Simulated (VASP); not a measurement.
A run of VASP 6.6.1 is set up as follows.

The input POSCAR:

```
KF
1.0
    4.6644023058      0.0000000000      0.0000000000
   -2.3322011529      3.8841258561      0.0000000000
    0.0000000000      0.0000000000      5.2712956397
K F
2 2
Direct
    0.3297951940      0.6595903880     -0.0625000000
    0.6702048060      0.3404096120      0.4375000000
    0.3308253212      0.6616506424      0.4375000000
    0.6691746788      0.3383493576      0.9375000000
```

INCAR.step1

```
SYSTEM = KF
PREC = Accurate
ENCUT = 520
ISMEAR = 0
SIGMA = 0.01
LREAL = .FALSE.
LASPH = .TRUE.
NELM = 100
NBANDS = 24
GGA = PE
ALGO = Normal
EDIFF = 1E-4
LWAVE = .TRUE.
LCHARG = .FALSE.
```

File INCAR.step2:

```
SYSTEM = KF
PREC = Accurate
ENCUT = 520
EDIFF = 1E-6
ISMEAR = 0
SIGMA = 0.01
LREAL = .FALSE.
LASPH = .TRUE.
NELM = 100
ALGO = Normal
ISIF = 2
LWAVE = .FALSE.
LCHARG = .TRUE.
METAGGA = R2SCAN
LMIXTAU = .TRUE.
LELF = .TRUE.
LVHAR = .TRUE.
NBANDS = 24
ISTART = 1
```

KPOINTS

```
regular mesh
0
G
  6 6 6
  0 0 0
```

Potentials or basis: VASP PAW PBE potentials, release 64 (K_sv, F).

Command:

```bash
$ cat potpaw_PBE.64/K_sv/POTCAR potpaw_PBE.64/F/POTCAR > POTCAR
$ cp INCAR.step1 INCAR
$ mpirun -np 1 vasp_std > vasp.out
$ cp INCAR.step2 INCAR
$ mpirun -np 1 vasp_std > vasp.out
```

What does it give for the pressure?

-0.9 GPa.

Estimate the band gap on the k mesh.

5.82 eV.

Stress tensor (GPa, compression positive):
```
-1.30  0.00  0.00
 0.00 -1.06  0.00
 0.00  0.00 -0.44
```

Caveat: the cell differs from its parent crystal (uniaxial x strain +4.0%); the structure was generated, so it needn't be the stable form of KF; the PAW data sets were made with another functional, which shifts forces and pressure a little. A k mesh can miss the band edges.

The r2SCAN single point behind this (4 atoms in its input) took 3.3 min on one MPI rank of Intel Xeon Platinum 8488C (Sapphire Rapids). The host was shared with other jobs, which can slow a run.
